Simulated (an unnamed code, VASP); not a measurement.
Given: the input of a run of the unnamed code on MnSi.

File input:

```
crystal:
  lattice:
    - [2.98743146, 0.0, 0.0]
    - [0.0, 2.98743146, 0.0]
    - [0.0, 0.0, 2.98743146]
  atoms:
    - { symbol: Mn, position: [0.5, 0.5, 0.5], spin: 4.0 }
    - { symbol: Si, position: [0.0, 0.0, 0.0] }
hamiltonian:
  xc:
    exchange: hjs_pbesol
    correlation: pbesol
    exx: { coeff: 0.25, omega: 0.207 }
  pseudopotentials: { kind: paw }
magnetization:
  spin_polarized: true
kpoints:
  mp_grid: { grid: [5, 5, 5] }
scf:
  occupations: { method: fermi_dirac, width: 0.05 }
output:
  forces: true
  stress: true
  eigenvalues: true
relax:
  f_tol: 0.01
  max_steps: 40
  cell: { stress_tol: 0.05 }
```

Task: Set up the same calculation for VASP 6.6.1. Potentials there: VASP PAW PBE potentials, release 64 (Mn_pv, Si).

Result: As run (the cutoff follows the program's own potentials):

File POSCAR:

```
MnSi
1.0
    2.9874314600      0.0000000000      0.0000000000
    0.0000000000      2.9874314600      0.0000000000
    0.0000000000      0.0000000000      2.9874314600
Mn Si
1 1
Direct
    0.5000000000      0.5000000000      0.5000000000
    0.0000000000      0.0000000000      0.0000000000
```

Contents of INCAR.step1:

```
SYSTEM = MnSi
PREC     = Accurate       ! precision mode
ENCUT    = 600            ! plane-wave cutoff, eV
EDIFF    = 1E-5           ! SCF threshold, eV
ISMEAR   = -1             ! smearing method
SIGMA    = 0.05           ! smearing width, eV
LREAL    = .False.        ! projectors in reciprocal space
LASPH    = .True.         ! aspherical terms in the spheres
NELM     = 150            ! most SCF steps
ALGO     = Normal         ! electronic algorithm
LWAVE    = .True.         ! write WAVECAR
LCHARG   = .False.        ! write CHGCAR
ISPIN    = 2              ! spin polarisation
MAGMOM   = 4 0            ! initial moments
LORBIT   = 11             ! projections on sites
LMAXMIX  = 4              ! l up to which the mixer works
GGA      = PE             ! functional
NBANDS   = 20             ! bands
KPAR     = 4
```

File INCAR.step2:

```
SYSTEM = MnSi
PREC     = Accurate       ! precision mode
ENCUT    = 600            ! plane-wave cutoff, eV
EDIFF    = 1E-6           ! SCF threshold, eV
ISMEAR   = -1             ! smearing method
SIGMA    = 0.05           ! smearing width, eV
LREAL    = .False.        ! projectors in reciprocal space
LASPH    = .True.         ! aspherical terms in the spheres
NELM     = 150            ! most SCF steps
ALGO     = Normal         ! electronic algorithm
ISIF     = 3              ! what is computed and relaxed
LWAVE    = .False.        ! write WAVECAR
LCHARG   = .False.        ! write CHGCAR
ISPIN    = 2              ! spin polarisation
MAGMOM   = 4 0            ! initial moments
LORBIT   = 11             ! projections on sites
LMAXMIX  = 4              ! l up to which the mixer works
GGA      = PS             ! functional
LHFCALC  = .True.         ! exact exchange
AEXX     = 0.25           ! exact-exchange fraction
HFSCREEN = 0.207          ! screening, 1/A
PRECFOCK = Normal       
IBRION   = 2              ! ionic algorithm
NSW      = 60             ! ionic steps
EDIFFG   = -0.01          ! ionic threshold
ISTART   = 1            
KPAR     = 4
```

The input KPOINTS:

```
regular mesh
0
Gamma
  5 5 5
  0 0 0
```

Potentials or basis: VASP PAW PBE potentials, release 64 (Mn_pv, Si).

Command:

```console
$ cat potpaw_PBE.64/Mn_pv/POTCAR potpaw_PBE.64/Si/POTCAR > POTCAR
$ cp INCAR.step1 INCAR
$ mpirun -np 4 vasp_std > vasp.out
$ cp INCAR.step2 INCAR
$ mpirun -np 4 vasp_std > vasp.out
```

Both were run:

|  | VASP | unnamed code | unnamed code less VASP |
| --- | --- | --- | --- |
| gap on the k mesh at the Fermi level, each at its own relaxed structure (eV) | none | none | - |
| net moment per atom (μB) | 1.72 | 1.72 | 0.000 |
| size of the moment on the site where the two differ most (μB) | 0.09 | 0.13 | +0.041 |
| relaxed volume (Å³/atom) | 13.81 | 13.80 | -0.010 |
| relaxed length of the cell vector where the two differ most in proportion (Å) | 3.023 | 3.022 | -0.0008 |

VASP's potentials were made for PBE, not for PBEsol-based screened hybrid. Site moments also hang on the region over which each program counts them. A gap of «none» marks a metal or a gap that the smearing closes. VASP's potentials hold 17 valence electrons a cell and the unnamed code's 19, so a difference there can come from the potentials and not from the codes.

The k mesh is coarse, so the values compare programs but aren't converged. Noted on the unnamed code's run: the magnetic or orbital state may not be the lowest; the plane-wave basis is chosen anew once the cell has moved, so the energies of steps on either side of that aren't comparable.

How long it took:

- unnamed code: 74 s of wall time on 1 NVIDIA H100 GPU, with 2 threads of an AMD EPYC 7R13 (Zen 3).

Each run was timed once on a shared host, so it is rough. The unnamed code's time covers its whole relaxation, of 5 steps. The unnamed code was a development build.
